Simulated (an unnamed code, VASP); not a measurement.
# Two plane-wave programs on C

```xyz
4
Lattice="2.5042 0.0000 0.0000 -1.2521 2.1687 0.0000 0.0000 0.0000 4.2314" Properties=species:S:1:pos:R:3 pbc="T T T"
C     0.0000    1.4458   -0.0018
C     1.2521    0.7229    2.1139
C     0.0000    1.4458    1.5844
C     1.2521    0.7229    3.7001
```

Change from the starting cell: strained cell.

Alike in both runs: functional r2SCAN; k mesh 9 × 9 × 6; occupations gaussian, width 0.02 eV; no spin polarisation.

The unnamed code relaxed the structure, and its values are those at the end. VASP's run is a single point on that final structure, the one shown.

```csv
,VASP,unnamed code
version,VASP 6.6.1,unnamed code
potentials or method,"VASP PAW PBE potentials, release 64 (C_h)","scalar-relativistic, plane waves, PAW"
plane-wave cutoff (eV),1430,500
valence electrons in the cell,16,16
```

```tsv
	VASP	unnamed code	unnamed code less VASP
gap on the k mesh at the Fermi level (eV)	3.66	3.67	+0.011
least direct gap on the mesh (eV)	5.16	5.16	-0.001
pressure (GPa)	-7.4	-6.8	+0.60
```

VASP's potentials were made for PBE, not for r2SCAN. With one functional, cell and mesh, what is left measures potentials, basis and numerics. The unnamed code's warnings: stress scf threshold loose.

How long it took:

- unnamed code: 2.1 s of wall time on 4 threads of an Intel Xeon Platinum 8488C (Sapphire Rapids), started by `dft run input.yaml --threads 4 --pin off --max-ram 10240MiB --backend cpu --events-out ev --progress --plain --runs-dir out`.

Each run was timed once on a shared host, so it is rough. The unnamed code's time covers its whole relaxation, of 3 steps. The unnamed code was a development build. These times show the scale of the cost.
